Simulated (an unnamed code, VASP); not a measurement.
**One calculation of TiAl2, two programs**

```
Ti Al
1.0
     1.94693   -6.02012    0.00000
     1.94693    6.02012    0.00000
     0.00000    0.00000    4.17951
Ti Al
2 4
Direct
  0.65606 0.34394 0.00000
  0.34394 0.65606 0.00000
  0.00000 0.00000 0.00000
  0.82698 0.17302 0.50000
  0.17302 0.82698 0.50000
  0.50000 0.50000 0.50000
```

Change from the starting cell: volume 16.329 Å^3 an atom, stretch along c over the lengths across it, relative to the relaxed cell 1.0549.

Alike in both runs: task single point; functional LDA; k mesh 12 × 12 × 12; occupations gaussian, width 0.15 eV; no spin polarisation.

```csv
,VASP,unnamed code
version,VASP 6.6.1,unnamed code
potentials or method,"VASP PAW LDA potentials, release 64 (Ti_sv, Al)","scalar-relativistic, plane waves, PAW"
plane-wave cutoff (eV),520,520
valence electrons in the cell,36,36
```

VASP gave:

| Item | Value |
| --- | --- |
| gap on the k mesh at the Fermi level (eV) | none |
| pressure (GPa) | -7.6 |
| traceless stress, the component that is largest in VASP (GPa) | -4.29 |
| rms of the force components (eV/Å) | 0.042 |

**Question.** What did the unnamed code give for the same quantities?

**Answer.** gap on the k mesh at the Fermi level (eV): none; pressure (GPa): -7.7; traceless stress, the component that is largest in VASP (GPa): -4.28; rms of the force components (eV/Å): 0.042.

The unnamed code warns that its potentials were made for another functional, while VASP's fit it. LDA's correlation is that of Perdew and Zunger in VASP and of Perdew and Wang (1992) in the unnamed code. Atom by atom the forces differ by 0.002 eV/Å (rms over components). A gap of «none» marks a metal or a gap that the smearing closes.

Cost of the runs:

- unnamed code: 12 s of wall time on 4 threads of an Arm Neoverse V1, started by `dft run input.yaml --threads 4 --pin off --max-ram 8192MiB --backend cpu --events-out ev --progress --plain --runs-dir out`.

Each run was timed once on a host shared with other jobs, which can slow it. A run may also have computed things that aren't shown. The unnamed code was a development build.
